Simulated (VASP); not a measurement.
# TiCo (Pm-3m) in VASP: settings compared, part 2 of 2

VASP 6.6.1.

**3. Single point, PBEsol+D4, collinear spin, ferromagnetic start**

This run uses another cell than the first one, of 12.53 Å³/atom.

The input, INCAR:

```
  ALGO = Normal
  EDIFF = 1E-6
  ENCUT = 520
  GGA = PS
  ISIF = 2
  ISMEAR = -1
  ISPIN = 2
  IVDW = 13
  LASPH = True
  LCHARG = True
  LELF = True
  LMAXMIX = 4
  LORBIT = 11
  LREAL = False
  LVHAR = True
  LWAVE = False
  MAGMOM = 2 1
  NBANDS = 22
  NELM = 150
  PREC = Accurate
  SIGMA = 0.05
```

The input, KPOINTS:

```
k-points
0
Gamma
  9 9 9
```

The input, POSCAR:

```
TiCo
1.0
    2.9263782665      0.0000000000      0.0000000000
    0.0000000000      2.9263782665      0.0000000000
    0.0000000000      0.0000000000      2.9263782665
Co Ti
1 1
Direct
    0.5000000000      0.5000000000      0.5000000000
    0.0000000000      0.0000000000      0.0000000000
```

Potentials or basis: VASP PAW PBE potentials, release 64 (Co, Ti_sv).

On the command line:

```bash
> cat potpaw_PBE.64/Co/POTCAR potpaw_PBE.64/Ti_sv/POTCAR > POTCAR
> mpirun -np 1 vasp_std > vasp.out
```

OUTCAR:

```text
EDIFF = 1E-6
   ENCUT = 520
   GGA = PS
   ISIF = 2
   ISMEAR = -1
   ISPIN = 2
   IVDW = 13
   LASPH = True
   LORBIT = 11
   LREAL = False
   NELM = 150
   PREC = Accurate

 ion  position               nearest neighbor table
   1  0.500  0.500  0.500-   2 2.53   2 2.53   2 2.53   2 2.53   2 2.53   2 2.53   2 2.53   2 2.53

   2  0.000  0.000  0.000-   1 2.53   1 2.53   1 2.53   1 2.53   1 2.53   1 2.53   1 2.53   1 2.53

  LATTYP: Found a simple cubic cell.
 ALAT       =     2.9263782665

  Lattice vectors:

 A1 = (   2.9263782665,   0.0000000000,   0.0000000000)
 A2 = (   0.0000000000,   2.9263782665,   0.0000000000)
 A3 = (   0.0000000000,   0.0000000000,   2.9263782665)

Analysis of symmetry for initial positions (statically):
=====================================================================
 Subroutine PRICEL returns:
 Original cell was already a primitive cell.

 Routine SETGRP: Setting up the symmetry group for a
 simple cubic supercell.

 Subroutine GETGRP returns: Found 48 space group operations
 (whereof 48 operations were pure point group operations)
[... 1389 lines left out ...]
     22      31.2383      0.00000

 [... further k-points ...]

------------------------ aborting loop because EDIFF is reached ----------------------------------------

  DFT-D4 for vdW energy calculation

  Edisp (eV):   -0.37473

  FORCE on cell =-STRESS in cart. coord.  units (eV):
  Direction    XX          YY          ZZ          XY          YZ          ZX
  --------------------------------------------------------------------------------------
  -------------------------------------------------------------------------------------
  Total      -0.07992    -0.07992    -0.07992     0.00000     0.00000    -0.00000
  in kB      -5.10944    -5.10944    -5.10944     0.00000     0.00000    -0.00000
  external pressure =       -5.11 kB  Pullay stress =        0.00 kB

 VOLUME and BASIS-vectors are now :
 -----------------------------------------------------------------------------
  energy-cutoff  :      520.00
  volume of cell :       25.06
      direct lattice vectors                 reciprocal lattice vectors
     2.926378266  0.000000000  0.000000000     0.341719323  0.000000000  0.000000000
     0.000000000  2.926378266  0.000000000     0.000000000  0.341719323  0.000000000
     0.000000000  0.000000000  2.926378266     0.000000000  0.000000000  0.341719323

 POSITION                                       TOTAL-FORCE (eV/Angst)
 -----------------------------------------------------------------------------------
      1.46319      1.46319      1.46319         0.000000      0.000000      0.000000
      0.00000      0.00000      0.00000         0.000000      0.000000      0.000000
 -----------------------------------------------------------------------------------
    total drift:                                0.000000      0.000000     -0.000000

  FREE ENERGIE OF THE ION-ELECTRON SYSTEM (eV)
  ---------------------------------------------------
  free  energy   TOTEN  =       -17.2902759044 eV

  energy  without entropy=      -17.2736343482  energy(sigma->0) =      -17.28195513

 total charge

# of ion       s       p       d       tot
------------------------------------------
    1        0.548   0.488   7.364   8.400
    2        2.263   6.202   1.913  10.378
--------------------------------------------------
tot          2.811   6.690   9.278  18.778

 magnetization (x)

# of ion       s       p       d       tot
------------------------------------------
    1        0.023  -0.004   0.577   0.596
    2       -0.002  -0.008  -0.008  -0.018
--------------------------------------------------
tot          0.021  -0.011   0.569   0.578
```

OSZICAR:

```text
N       E                     dE             d eps       ncg     rms          rms(c)
DAV:   1     0.166849332017E+03    0.16685E+03   -0.98217E+03  3136   0.125E+03
DAV:   2    -0.816560132132E+01   -0.17501E+03   -0.16603E+03  3182   0.306E+02
DAV:   3    -0.186878989112E+02   -0.10522E+02   -0.10317E+02  3798   0.797E+01
DAV:   4    -0.189787917767E+02   -0.29089E+00   -0.29029E+00  3610   0.118E+01
DAV:   5    -0.189870709326E+02   -0.82792E-02   -0.82787E-02  3782   0.189E+00    0.172E+01
DAV:   6    -0.188321447787E+02    0.15493E+00   -0.14281E+01  3532   0.482E+01    0.133E+01
DAV:   7    -0.180109533436E+02    0.82119E+00   -0.16807E+01  3742   0.386E+01    0.137E+01
DAV:   8    -0.169173366424E+02    0.10936E+01   -0.53280E+00  3752   0.189E+01    0.212E+00
DAV:   9    -0.169183271852E+02   -0.99054E-03   -0.21973E-01  4392   0.405E+00    0.198E+00
DAV:  10    -0.169168947993E+02    0.14324E-02   -0.49551E-02  3574   0.217E+00    0.906E-01
DAV:  11    -0.169154878225E+02    0.14070E-02   -0.92870E-03  4116   0.864E-01    0.290E-01
DAV:  12    -0.169156201862E+02   -0.13236E-03   -0.16147E-03  4128   0.308E-01    0.121E-01
DAV:  13    -0.169155665009E+02    0.53685E-04   -0.17259E-04  3758   0.107E-01    0.568E-02
DAV:  14    -0.169155454870E+02    0.21014E-04   -0.35905E-05  4070   0.412E-02    0.247E-02
DAV:  15    -0.169155465793E+02   -0.10924E-05   -0.70916E-06  3564   0.233E-02    0.133E-02
DAV:  16    -0.169155480337E+02   -0.14543E-05   -0.11289E-05  3402   0.273E-02    0.732E-03
DAV:  17    -0.169155483314E+02   -0.29769E-06   -0.25853E-06  1666   0.135E-02
   1 F= -.17290276E+02 E0= -.17281955E+02  d E =-.166416E-01  mag=     0.5553
```

stdout:

```text
POSCAR found type information on POSCAR CoTi
 POSCAR found :  2 types and       2 ions
 scaLAPACK will be used
 -----------------------------------------------------------------------------
|                                                                             |
|                                                                             |
|     You enforced a specific xc type in the INCAR file but a different       |
|     I HOPE YOU KNOW WHAT YOU ARE DOING!                                     |
|                                                                             |
 -----------------------------------------------------------------------------

 LDA part: xc-table for (Slater+PW92), standard interpolation
 POSCAR, INCAR and KPOINTS ok, starting setup
 FFT: planning ... GRIDC
 FFT: planning ... GRID_SOFT
 FFT: planning ... GRID
 WAVECAR not read
 entering main loop
```

Wall time 24 s (1 thread of Intel Xeon Platinum 8488C (Sapphire Rapids), shared host); peak memory 0.17 GiB.

Results:

- Free energy: -17.2903 eV
- Pressure: -0.5 GPa
- Net moment: 0.56 μB per cell
- Site moments: Co +0.60; Ti -0.02 μB
- Valence electrons inside the program's atomic spheres: Co 8.40; Ti 10.38
- Dispersion energy per atom: -0.187 eV

Levels at points of the mesh, in eV from the Fermi level:
Spin up:
| k point | band 7 | band 8 | band 9 | band 10 | band 11 | band 12 | band 13 | band 14 |
| --- | --- | --- | --- | --- | --- | --- | --- | --- |
| (0.00, 0.00, 0.00) | -4.35 | -1.83 | -1.83 | -1.83 | 0.61 | 0.61 | 2.89 | 2.89 |
Spin down:
| k point | band 8 | band 9 | band 10 | band 11 | band 12 | band 13 |
| --- | --- | --- | --- | --- | --- | --- |
| (0.00, 0.00, 0.00) | -1.46 | -1.46 | -1.46 | 0.95 | 0.95 | 2.96 |

Caveat: the PAW data sets were made with another functional, which shifts forces and pressure a little.

**4. Single point, PBE, collinear spin, ferromagnetic start**

This run uses another cell than the first one, of 13.31 Å³/atom.

The input, INCAR:

```
SYSTEM = TiCo
PREC     = Accurate       ! precision mode
ENCUT    = 520            ! plane-wave cutoff, eV
EDIFF    = 1E-7           ! SCF threshold, eV
ISMEAR   = 0              ! smearing method
SIGMA    = 0.026000000000000002 ! smearing width, eV
LREAL    = .False.        ! projectors in reciprocal space
LASPH    = .True.         ! aspherical terms in the spheres
NELM     = 150            ! most SCF steps
ALGO     = Fast           ! electronic algorithm
ISIF     = 2              ! what is computed and relaxed
LWAVE    = .False.        ! write WAVECAR
LCHARG   = .True.         ! write CHGCAR
ISPIN    = 2              ! spin polarisation
MAGMOM   = 2 1            ! initial moments
LORBIT   = 11             ! projections on sites
LMAXMIX  = 4              ! l up to which the mixer works
GGA      = PE             ! functional
LELF     = .True.         ! ELF
LVHAR    = .True.       
NBANDS   = 22             ! bands
```

The input, KPOINTS:

```
regular mesh
0
Gamma
  9 9 9
  0 0 0
```

The input, POSCAR:

```
TiCo
1.0
    2.9861109900      0.0000000000      0.0000000000
    0.0000000000      2.9861109900      0.0000000000
    0.0000000000      0.0000000000      2.9861109900
Co Ti
1 1
Direct
    0.5000000000      0.5000000000      0.5000000000
    0.0000000000      0.0000000000      0.0000000000
```

On the command line:

```bash
> cat potpaw_PBE.64/Co/POTCAR potpaw_PBE.64/Ti_sv/POTCAR > POTCAR
> mpirun -np 1 vasp_std > vasp.out
```

Run time: 31 s. Hardware: 1 thread of Intel Xeon Platinum 8488C (Sapphire Rapids), shared host; peak memory 0.17 GiB.

The run converged. Its results:

```
Free energy                                           : -15.6750 eV
Pressure                                              : -1.0 GPa
Net moment                                            : 0.83 μB per cell
Site moments                                          : Co +0.92; Ti -0.03 μB
Valence electrons inside the program's atomic spheres : Co 8.29; Ti 10.29
```

Levels at points of the mesh, in eV from the Fermi level:
Spin up:
| k point | band 9 | band 10 | band 11 | band 12 | band 13 | band 14 |
| --- | --- | --- | --- | --- | --- | --- |
| (0.00, 0.00, 0.00) | -1.90 | -1.90 | 0.46 | 0.46 | 2.63 | 2.63 |
Spin down:
```
           k point  band 8  band 9  band 10  band 11  band 12  band 13
(0.00, 0.00, 0.00)   -1.37   -1.37    -1.37     0.99     0.99     2.74
```

**5. Single point, PBE, collinear spin, ferromagnetic start**

This run uses another cell than the first one, of 13.31 Å³/atom.

The input, INCAR:

```
PREC = Accurate ; ENCUT = 520
EDIFF = 1E-7 ; ISMEAR = 0
SIGMA = 0.016 ; LREAL = False
LASPH = True ; NELM = 150
ALGO = Normal ; ISIF = 2
LWAVE = False ; LCHARG = True
ISPIN = 2 ; MAGMOM = 2 1
LORBIT = 11 ; LMAXMIX = 4
GGA = PE ; LELF = True
LVHAR = True ; NBANDS = 22
```

The input, KPOINTS:

```
regular mesh
0
Gamma
  9 9 9
```

POSCAR is that of step 4.

On the command line:

```bash
> cat potpaw_PBE.64/Co/POTCAR potpaw_PBE.64/Ti_sv/POTCAR > POTCAR
> mpirun -np 1 vasp_std > vasp.out
```

Wall time 28 s (1 thread of Intel Xeon Platinum 8488C (Sapphire Rapids), shared host); peak memory 0.16 GiB.

It converged, with:

```
Free energy                                           : -15.6748 eV
Pressure                                              : -0.9 GPa
Net moment                                            : 0.84 μB per cell
Site moments                                          : Co +0.92; Ti -0.03 μB
Valence electrons inside the program's atomic spheres : Co 8.29; Ti 10.29
```

Levels at points of the mesh, in eV from the Fermi level:
Spin up:
```csv
k point,band 7,band 8,band 9,band 10,band 11,band 12,band 13,band 14,band 15,band 16
"(0.00, 0.00, 0.00)",-4.20,-1.90,-1.90,-1.90,0.46,0.46,2.64,2.64,2.64,8.89
```
Spin down:
```csv
k point,band 7,band 8,band 9,band 10,band 11,band 12,band 13,band 14
"(0.00, 0.00, 0.00)",-3.55,-1.36,-1.36,-1.36,0.99,0.99,2.74,2.74
```

**6. Overview**

| level | cell | smearing | gap on the mesh (eV) | pressure (GPa) | moment (μB) |
| --- | --- | --- | --- | --- | --- |
| PBEsol+D3(BJ) | a = 2.902 Å, 2 atoms | fermi-dirac 0.05 eV | none | -0.8 | 0.52 |
| PBEsol+D4 | a = 2.926 Å, 2 atoms | fermi-dirac 0.05 eV | none | -0.5 | 0.56 |
| PBE | a = 2.986 Å, 2 atoms | gaussian 0.026 eV | none | -1.0 | 0.83 |
| PBE | a = 2.986 Å, 2 atoms | gaussian 0.016 eV | none | -0.9 | 0.84 |

Alike in all rows: task single point; potentials or basis VASP PAW PBE potentials, release 64 (Co, Ti_sv); spin collinear, ferromagnetic start; k mesh 9 × 9 × 9; cutoff (eV) 520.

Caveats: the PAW data sets were made with another functional, which shifts forces and pressure a little (at least some runs).

Total energies depend on the potentials used, so only differences within one code and one set of settings carry meaning.
